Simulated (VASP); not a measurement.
Here is a VASP 6.6.1 calculation.

The input INCAR:

```
PREC = Accurate
ENCUT = 500
EDIFF = 1E-6
ISMEAR = 0
SIGMA = 0.2
LREAL = F
LASPH = T
NELM = 120
ALGO = Normal
ISIF = 2
LWAVE = F
LCHARG = F
GGA = PE
NBANDS = 20
GGA_COMPAT = F
```

KPOINTS

```
regular mesh
0
Gamma
  4 4 4
```

File POSCAR:

```
AlAs4
1.0
   -3.0088407491      3.0088407491      3.0088407491
    3.0088407491     -3.0088407491      3.0088407491
    3.0088407491      3.0088407491     -3.0088407491
Al As
1 4
Direct
    0.0000000000      0.0000000000      0.0000000000
    0.4996966312      0.4996966312      0.4996966312
    0.5003033688      0.0000000000      0.0000000000
    0.0000000000      0.0000000000      0.5003033688
    0.0000000000      0.5003033688      0.0000000000
```

Potentials or basis: VASP PAW PBE potentials, release 64 (Al, As).

The run is started by

```console
$ cat potpaw_PBE.64/Al/POTCAR potpaw_PBE.64/As/POTCAR > POTCAR
$ mpirun -np 1 vasp_std > vasp.out
```

Q: Estimate the pressure.

A: 0.0 GPa.

Q: Estimate the largest force.

A: 0.009 eV/Å.

Forces in eV/Å, atoms in the order of the input:
```
Al   0.000  0.000  0.000
As   0.005  0.005  0.005
As   0.005 -0.005 -0.005
As  -0.005 -0.005  0.005
As  -0.005  0.005 -0.005
```

Caveat: the k points lie up to 0.37 Å⁻¹ apart.

The PBE single point behind this (5 atoms in its input) took 51 s of wall time on one MPI rank of Intel Xeon 8259CL. The host was shared with other jobs.
